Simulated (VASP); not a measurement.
Wanted: the native input for a VASP 6.6.1 run.

* Task: single point
* Functional: PBE
* Potentials or basis: VASP PAW PBE potentials, release 64 (Ag, B)
* Cutoff: 520 eV
* k mesh: 24 × 24 × 14
* Occupations: gaussian, width 0.1 eV
* Spin: no spin polarisation
* Dipole correction: no
* k mesh for the DOS: 36 × 36 × 21
* Occupations for the DOS: tetrahedron
* Further INCAR settings: ALGO = Normal; EDIFF = 1e-06; NBANDS = 14

AgB:

```xyz
2
Lattice="2.8036 0.0000 0.0000 -1.4018 2.4280 0.0000 0.0000 0.0000 4.3121" Properties=species:S:1:pos:R:3 pbc="T T T"
Ag    0.0000    0.0000    0.0000
B     0.0000    0.0000    2.1561
```

These files were run (other wordings do the same):

POSCAR

```
AgB
1.0
    2.8036369128      0.0000000000      0.0000000000
   -1.4018184564      2.4280207895      0.0000000000
    0.0000000000      0.0000000000      4.3121071822
Ag B
1 1
Direct
    0.0000000000      0.0000000000      0.0000000000
    0.0000000000      0.0000000000      0.5000000000
```

INCAR.step1

```
SYSTEM = AgB
PREC     = Accurate       ! precision mode
ENCUT    = 520            ! plane-wave cutoff, eV
EDIFF    = 1E-6           ! SCF threshold, eV
ISMEAR   = 0              ! smearing method
SIGMA    = 0.1            ! smearing width, eV
LREAL    = .False.        ! projectors in reciprocal space
LASPH    = .True.         ! aspherical terms in the spheres
NELM     = 100            ! most SCF steps
ALGO     = Normal         ! electronic algorithm
ISIF     = 2              ! what is computed and relaxed
LWAVE    = .False.        ! write WAVECAR
LCHARG   = .True.         ! write CHGCAR
LMAXMIX  = 4              ! l up to which the mixer works
GGA      = PE             ! functional
NBANDS   = 14             ! bands
```

KPOINTS.step1

```
regular mesh
0
Gamma
  24 24 14
  0 0 0
```

INCAR.step2

```
SYSTEM = AgB
PREC     = Accurate       ! precision mode
ENCUT    = 520            ! plane-wave cutoff, eV
EDIFF    = 1E-6           ! SCF threshold, eV
ISMEAR   = -5             ! smearing method
SIGMA    = 0.1            ! smearing width, eV
LREAL    = .False.        ! projectors in reciprocal space
LASPH    = .True.         ! aspherical terms in the spheres
NELM     = 100            ! most SCF steps
ALGO     = Normal         ! electronic algorithm
ISIF     = 2              ! what is computed and relaxed
LWAVE    = .False.        ! write WAVECAR
LCHARG   = .False.        ! write CHGCAR
LMAXMIX  = 4              ! l up to which the mixer works
GGA      = PE             ! functional
LORBIT   = 11             ! projections on sites
NBANDS   = 14             ! bands
NEDOS    = 1001           ! points of the DOS
ICHARG   = 11             ! starting density
```

KPOINTS.step2

```
regular mesh
0
Gamma
  36 36 21
  0 0 0
```

Potentials or basis: VASP PAW PBE potentials, release 64 (Ag, B).

Run with:

```bash
$ cat potpaw_PBE.64/Ag/POTCAR potpaw_PBE.64/B/POTCAR > POTCAR
$ cp INCAR.step1 INCAR
$ cp KPOINTS.step1 KPOINTS
$ mpirun -np 1 vasp_std > vasp.out
$ cp INCAR.step2 INCAR
$ cp KPOINTS.step2 KPOINTS
$ mpirun -np 1 vasp_std > vasp.out
```

Results of the run:

```yaml
Valence_electrons_inside_the_program's_atomic_spheres: Ag 10.01; B 1.49
```

It took 4.8 min on 1 thread of Intel(R) Xeon(R) Platinum 8488C (Sapphire Rapids) (shared host), peak memory 0.69 GiB.
